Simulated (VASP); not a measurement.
# Co (Fd-3m) in VASP: a series of runs

The runs below take Co through relaxation of cell and atoms, single point, with LDA.

Program: VASP 6.6.1. These are calculated values, not measurements. Logs are shortened: lines on timing, memory, paths and dates and some standing lists are left out, and cuts for length are marked.

### Step 1. The cell of the first run

Symmetry: Fd-3m, No. 227, cubic system. The conventional cell has a = 4.927 Å, b = 4.927 Å, c = 4.927 Å, α = 90.00°, β = 90.00°, γ = 90.00°. Within 2.8 Å of Co (site symmetry -43m) lie 4 Co at 2.13 Å.

This isn't the form of Co at room conditions, which is hcp.

### Step 2. Relaxation of cell and atoms, LDA, collinear spin, ferromagnetic start

Contents of INCAR:

```
SYSTEM = Co
PREC = Accurate
ENCUT = 600
EDIFF = 1E-7
ISMEAR = -1
SIGMA = 0.05
LREAL = .FALSE.
LASPH = .TRUE.
NELM = 200
ALGO = Normal
ISIF = 3
LWAVE = .FALSE.
LCHARG = .FALSE.
ISPIN = 2
MAGMOM = 1.7 1.7
LORBIT = 11
LMAXMIX = 4
GGA = CA
IBRION = 2
NSW = 80
EDIFFG = -0.01
GGA_COMPAT = .FALSE.
NELMIN = 4
```

Contents of KPOINTS:

```
regular mesh
0
G
  11 11 11
  0 0 0
```

Contents of POSCAR:

```
Co
1.0
    0.0000000000      2.4634331982      2.4634331982
    2.4634331982      0.0000000000      2.4634331982
    2.4634331982      2.4634331982      0.0000000000
Co
2
Direct
    0.1250000000      0.1250000000      0.1250000000
    0.8750000000      0.8750000000      0.8750000000
```

Potentials or basis: VASP PAW LDA potentials, release 64 (Co).

Command:

```sh
$ cat potpaw_LDA.64/Co/POTCAR > POTCAR
$ mpirun -np 1 vasp_std > vasp.out
```

OUTCAR:

```text
SYSTEM = Co
   PREC = Accurate
   ENCUT = 600
   EDIFF = 1E-7
   ISMEAR = -1
   LREAL = .FALSE.
   LASPH = .TRUE.
   NELM = 200
   ISIF = 3
   ISPIN = 2
   LORBIT = 11
   GGA = CA
   IBRION = 2
   NSW = 80
   EDIFFG = -0.01
   NELMIN = 4

 ion  position               nearest neighbor table
   1  0.125  0.125  0.125-   2 2.13   2 2.13   2 2.13   2 2.13
   2  0.875  0.875  0.875-   1 2.13   1 2.13   1 2.13   1 2.13

  LATTYP: Found a face centered cubic cell.
 ALAT       =     4.9268663964

  Lattice vectors:

 A1 = (   0.0000000000,   2.4634331982,   2.4634331982)
 A2 = (   2.4634331982,   0.0000000000,   2.4634331982)
 A3 = (   2.4634331982,   2.4634331982,   0.0000000000)

Analysis of symmetry for initial positions (statically):
=====================================================================
 Subroutine PRICEL returns:
 Original cell was already a primitive cell.

 Routine SETGRP: Setting up the symmetry group for a
 face centered cubic supercell.

 Subroutine GETGRP returns: Found 48 space group operations
 (whereof 12 operations were pure point group operations)
 out of a pool of 48 trial point group operations.

The static configuration has the point symmetry D_3d.
 The point group associated with its full space group is O_h .

Analysis of symmetry for dynamics (positions and initial velocities):
=====================================================================
 Subroutine PRICEL returns:
 Original cell was already a primitive cell.

 Routine SETGRP: Setting up the symmetry group for a
 face centered cubic supercell.

 Subroutine GETGRP returns: Found 48 space group operations
 (whereof 12 operations were pure point group operations)
 out of a pool of 48 trial point group operations.

The dynamic configuration has the point symmetry D_3d.
 The point group associated with its full space group is O_h .

Analysis of structural, dynamic, and magnetic symmetry:
=====================================================================
 Subroutine PRICEL returns:
 Original cell was already a primitive cell.

 Routine SETGRP: Setting up the symmetry group for a
 face centered cubic supercell.

 Subroutine GETGRP returns: Found 48 space group operations
 (whereof 12 operations were pure point group operations)
 out of a pool of 48 trial point group operations.

The overall configuration has the point symmetry D_3d.
 The point group associated with its full space group is O_h .

 Subroutine INISYM returns: Found 48 space group operations
 (whereof 12 operations are pure point group operations),
 and found     1 'primitive' translations

----------------------------------------------------------------------------------------

                                     Primitive cell

  volume of cell :      29.8987

  direct lattice vectors                    reciprocal lattice vectors
     0.000000000  2.463433198  2.463433198    -0.202968767  0.202968767  0.202968767
     2.463433198  0.000000000  2.463433198     0.202968767 -0.202968767  0.202968767
     2.463433198  2.463433198  0.000000000     0.202968767  0.202968767 -0.202968767

  length of vectors
     3.483820639  3.483820639  3.483820639     0.351552218  0.351552218  0.351552218

  position of ions in fractional coordinates (direct lattice)
     0.125000000  0.125000000  0.125000000
     0.875000000  0.875000000  0.875000000

  ion indices of the primitive-cell ions
   primitive index   ion index
                 1           1
                 2           2

----------------------------------------------------------------------------------------

 KPOINTS: regular mesh

Automatic generation of k-mesh.
 Grid dimensions read from file:
 generate k-points for:   11   11   11

 Generating k-lattice:

  Cartesian coordinates                     Fractional coordinates (reciprocal lattice)
    -0.018451706  0.018451706  0.018451706     0.090909091  0.000000000  0.000000000
     0.018451706 -0.018451706  0.018451706     0.000000000  0.090909091  0.000000000
     0.018451706  0.018451706 -0.018451706     0.000000000  0.000000000  0.090909091

  Length of vectors
     0.031959293  0.031959293  0.031959293

  Shift w.r.t. Gamma in fractional coordinates (k-lattice)
     0.000000000  0.000000000  0.000000000

 Subroutine IBZKPT returns following result:
 ===========================================

 Found     56 irreducible k-points:

 Following reciprocal coordinates:
            Coordinates               Weight
  0.000000  0.000000  0.000000      1.000000
  0.090909  0.000000  0.000000      8.000000
  0.181818  0.000000  0.000000      8.000000
  0.272727  0.000000  0.000000      8.000000
  0.363636  0.000000  0.000000      8.000000
  0.454545  0.000000  0.000000      8.000000
[... 16 lines left out ...]
 -0.272727  0.181818  0.000000     24.000000
 -0.181818  0.181818  0.000000     12.000000
 [... further k-points ...]
   k-points           NKPTS =     56   k-points in BZ     NKDIM =     56   number of bands    NBANDS=     15
   number of dos      NEDOS =    301   number of ions     NIONS =      2
   total plane-waves  NPLWV =  21952
   dimension x,y,z NGX =    28 NGY =   28 NGZ =   28
   dimension x,y,z NGXF=    56 NGYF=   56 NGZF=   56
   ions per type =               2
   NGX,Y,Z   is equivalent  to a cutoff of  13.36, 13.36, 13.36 a.u.
   NGXF,Y,Z  is equivalent  to a cutoff of  26.72, 26.72, 26.72 a.u.
 SYSTEM =  Co
   PREC   = accura    normal or accurate (medium, high low for compatibility)
   ISTART =      0    job   : 0-new  1-cont  2-samecut
   ICHARG =      2    charge: 1-file 2-atom 10-const
   ISPIN  =      2    spin polarized calculation?
   LNONCOLLINEAR =      F non collinear calculations
   LSORBIT =      F    spin-orbit coupling
   LASPH  =      T    aspherical Exc in radial PAW
   ENCUT  =  600.0 eV  44.10 Ry    6.64 a.u.   6.96  6.96  6.96*2*pi/ulx,y,z
   NELM   =    200;   NELMIN=  4; NELMDL= -5     # of ELM steps
   EDIFF  = 0.1E-06   stopping-criterion for ELM
   LREAL  =      F    real-space projection
   EDIFFG = -.1E-01   stopping-criterion for IOM
   NSW    =     80    number of steps for IOM
   IBRION =      2    ionic relax: 0-MD 1-quasi-New 2-CG
   NFREE  =      1    steps in history (QN), initial steepest desc. (CG)
   ISIF   =      3    stress and relaxation
   ISYM   =      2    0-nonsym 1-usesym 2-fastsym
   POTIM  = 0.5000    time-step for ionic-motion
   TEBEG  =    0.0;   TEEND  =   0.0 temperature during run
   PSTRESS=    0.0 pullay stress
   NELECT =      18.0000    total number of electrons
   NUPDOWN=      -1.0000    fix difference up-down
   EMIN   =  10.00;   EMAX   =-10.00  energy-range for DOS
   EFERMI =   0.00;   METHOD = LEGACY
   ISMEAR =    -1;   SIGMA  =   0.05  broadening in eV -4-tet -1-fermi 0-gaus
   EFERMI_NEDOS =   21; number of points for ismear=-14 and -15
   IALGO  =     38    algorithm
   IMIX   =      4    mixing-type and parameters
     AMIX     =   0.40;   BMIX     =  1.00
     AMIX_MAG =   1.60;   BMIX_MAG =  1.00
  volume/ion in A,a.u.               =      14.95       100.88
  Fermi-wavevector in a.u.,A,eV,Ry     =   1.382340  2.612244 25.998882  1.910864
  Thomas-Fermi vector in A             =   2.507040
   LORBIT       =     11    0 simple, 1 ext, 2 COOP (PROOUT), +10 PAW based schemes
   GGA     = CA    functional components
   LHFCALC =     F    Hartree Fock is set to
   AEXX    =    0.0000 exact exchange contribution
   IVDW    =     0    specifies the selected vdW correction
   LEPSILON=     F    determine dielectric tensor
   LRPA    =     F    only Hartree local field effects (RPA)
 conjugate gradient relaxation of ions
 spin polarized calculation
  energy-cutoff  :      600.00
  volume of cell :       29.90
 maximum number of plane-waves:      1010
   NGX = 13   NGY = 13   NGZ = 13

--------------------------------------- Ionic step        1  -------------------------------------------

 number of electron      17.9999993 magnetization       0.7189142

 Free energy of the ion-electron system (eV)
  ---------------------------------------------------
  ext. energy  EPLUGINS =         0.00000000
  ---------------------------------------------------
  free energy    TOTEN  =       -13.47158553 eV

  energy without entropy =      -13.43657509  energy(sigma->0) =      -13.45408031

------------------------ aborting loop because EDIFF is reached ----------------------------------------

  FORCE on cell =-STRESS in cart. coord.  units (eV):
  Direction    XX          YY          ZZ          XY          YZ          ZX
  --------------------------------------------------------------------------------------
  -------------------------------------------------------------------------------------
  Total       -2.2533203     -2.2533203     -2.2533203      0.0000000      0.0000000      0.0000000
  in kB     -120.7483319   -120.7483319   -120.7483319      0.0000000      0.0000000      0.0000000
  external PRESSURE =    -120.7483319 kB  Pullay stress =       0.0000000 kB
[... 57 lines left out ...]
  energy  without entropy=      -13.4831616947  energy(sigma->0) =      -13.49757608

--------------------------------------- Ionic step        3  -------------------------------------------

 number of electron      18.0000006 magnetization       0.0005650

 Free energy of the ion-electron system (eV)
  ---------------------------------------------------
  ext. energy  EPLUGINS =         0.00000000
  ---------------------------------------------------
  free energy    TOTEN  =       -13.58707215 eV

  energy without entropy =      -13.55521870  energy(sigma->0) =      -13.57114542

 E-fermi :   7.1305     XC(G=0): -12.1551

 val. band max:        7.1232108166   @ k =   0.4545   0.2727   0.0000
 cond. band min:       7.1411051469   @ k =  -0.2727   0.2727   0.0000
 fundamental gap:      0.0178943303
 Fermi energy:         7.1305256217

 spin component 1

 k-point     1 :       0.0000    0.0000    0.0000
  band No.  band energies     occupation
      1      -0.2398      1.00000
      2       3.6815      1.00000
      3       3.6815      1.00000
      4       3.9095      1.00000
      5       3.9095      1.00000
      6       3.9095      1.00000
      7       5.9106      1.00000
      8       5.9106      1.00000
      9       5.9106      1.00000
     10       7.4642      0.00126
     11       7.4642      0.00126
     12      21.3204      0.00000
     13      21.3204      0.00000
     14      21.3204      0.00000
     15      21.5230      0.00000
[... 399 lines left out ...]
      1       1.4866      1.00000
      2       3.2885      1.00000
      3       3.7135      1.00000
      4       3.8875      1.00000
      5       4.1916      1.00000
      6       4.6442      1.00000
      7       5.3364      1.00000
      8       5.6428      1.00000
      9       6.4557      1.00000
     10       7.0802      0.73247
     11       7.6050      0.00008
     12      14.0036      0.00000
     13      14.1385      0.00000
     14      19.1813      0.00000
     15      20.6157      0.00000

 [... further k-points ...]

 spin component 2

 k-point     1 :       0.0000    0.0000    0.0000
  band No.  band energies     occupation
      1      -0.2398      1.00000
      2       3.6818      1.00000
      3       3.6818      1.00000
      4       3.9098      1.00000
      5       3.9098      1.00000
      6       3.9098      1.00000
      7       5.9109      1.00000
      8       5.9109      1.00000
      9       5.9109      1.00000
     10       7.4645      0.00126
     11       7.4645      0.00126
     12      21.3205      0.00000
     13      21.3205      0.00000
     14      21.3205      0.00000
     15      21.5231      0.00000
[... 443 lines left out ...]
  FREE ENERGIE OF THE ION-ELECTRON SYSTEM (eV)
  ---------------------------------------------------
  free  energy   TOTEN  =       -13.5870721464 eV

  energy  without entropy=      -13.5552187010  energy(sigma->0) =      -13.57114542

 reached required accuracy - stopping structural energy minimisation

 total charge

# of ion       s       p       d       tot
------------------------------------------
    1        0.589   0.466   7.436   8.490
    2        0.589   0.466   7.436   8.490
--------------------------------------------------
tot          1.177   0.932  14.872  16.980

 magnetization (x)

# of ion       s       p       d       tot
------------------------------------------
    1       -0.000   0.000   0.000   0.000
    2       -0.000   0.000   0.000   0.000
--------------------------------------------------
tot         -0.000   0.000   0.001   0.001
```

It took 2.8 min on 1 thread of AMD EPYC 9755, shared host; peak memory 0.15 GiB.

Results:

- Free energy: -13.5871 eV
- Relaxed volume: 13.59 Å³/atom
- Relaxed cell: a = 3.374 Å, b = 3.374 Å, c = 3.374 Å, α = 60.00°, β = 60.00°, γ = 60.00°
- Space group after relaxing (to 0.1 Å): Fd-3m (No. 227)
- Energy gained by relaxing: 57.7 meV/atom
- Ionic steps: 3
- Pressure after relaxing: 0.0 GPa
- Band gap on the k mesh: zero (filled and empty bands overlap)
- Net moment: 0.00 μB per cell
- Valence electrons inside the program's atomic spheres: Co 8.49

Step by step:
```csv
step,energy change (eV),largest force (eV/Å),pressure (GPa),volume (Å³)
1,0.0000,0.0000,-12.07,29.90
2,-0.0404,0.0000,13.71,25.28
3,-0.1155,0.0000,-0.03,27.17
```

Final structure:
```
CELL_PARAMETERS angstrom
0.00000 2.38612 2.38612
2.38612 0.00000 2.38612
2.38612 2.38612 0.00000
ATOMIC_POSITIONS crystal
Co 0.12500 0.12500 0.12500
Co 0.87500 0.87500 0.87500
```

Levels at points of the mesh, in eV from the Fermi level:
Spin up:
```tsv
k point	band 7	band 8	band 9	band 10	band 11	band 12
(0.00, 0.00, 0.00)	-1.22	-1.22	-1.22	0.33	0.33	14.19
```
Spin down:
```tsv
k point	band 7	band 8	band 9	band 10	band 11	band 12
(0.00, 0.00, 0.00)	-1.22	-1.22	-1.22	0.33	0.33	14.19
```

Caveat: the moments typed at the start vanished in this run.

(Continued in part 2 of 2.)
